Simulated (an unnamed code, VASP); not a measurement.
## One calculation of Mo6CO, two programs

```
Mo C O
1.0
     4.46954    0.00000    0.00000
    -2.23477    3.87073    0.00000
     0.00000    0.00000   22.25944
Mo C O
6 1 1
Direct
  0.66667 0.33333 0.17970
  0.33333 0.66667 0.22069
  0.00000 0.00000 0.26167
  0.66667 0.33333 0.29901
  0.33333 0.66667 0.33552
  0.00000 0.00000 0.37105
  0.16667 0.33333 0.49100
  0.24159 0.48318 0.53613
```

Alike in both runs: task single point; functional PBE; k mesh 6 × 6 × 1; occupations gaussian, width 0.1 eV; no spin polarisation.

```csv
,VASP,unnamed code
version,VASP 6.6.1,unnamed code
potentials or method,"VASP PAW PBE potentials, release 64 (Mo_sv, C, O)","scalar-relativistic, plane waves, PAW"
plane-wave cutoff (eV),520,420
valence electrons in the cell,94,94
```

|  | VASP | unnamed code | unnamed code less VASP |
| --- | --- | --- | --- |
| gap on the k mesh at the Fermi level (eV) | none | none | - |
| rms of the force components (eV/Å) | 0.575 | 0.695 | +0.1195 |

Atom by atom the forces differ by 0.229 eV/Å (rms over components). A gap of «none» marks a metal or a gap that the smearing closes.

Noted on VASP's run: the standard files for N, O and F lose accuracy on very short bonds.

How long it took:

- unnamed code: 4.2 s of wall time on 2 threads of an AMD EPYC 9R45 (Zen 5), started by `dft run input.yaml --threads 2 --pin off --max-ram 6144MiB --backend cpu --events-out ev --progress --plain --runs-dir out`.

Each time is that of a single run on a shared host, so it is rough. A time includes anything else that the run computed. The unnamed code was a development build.
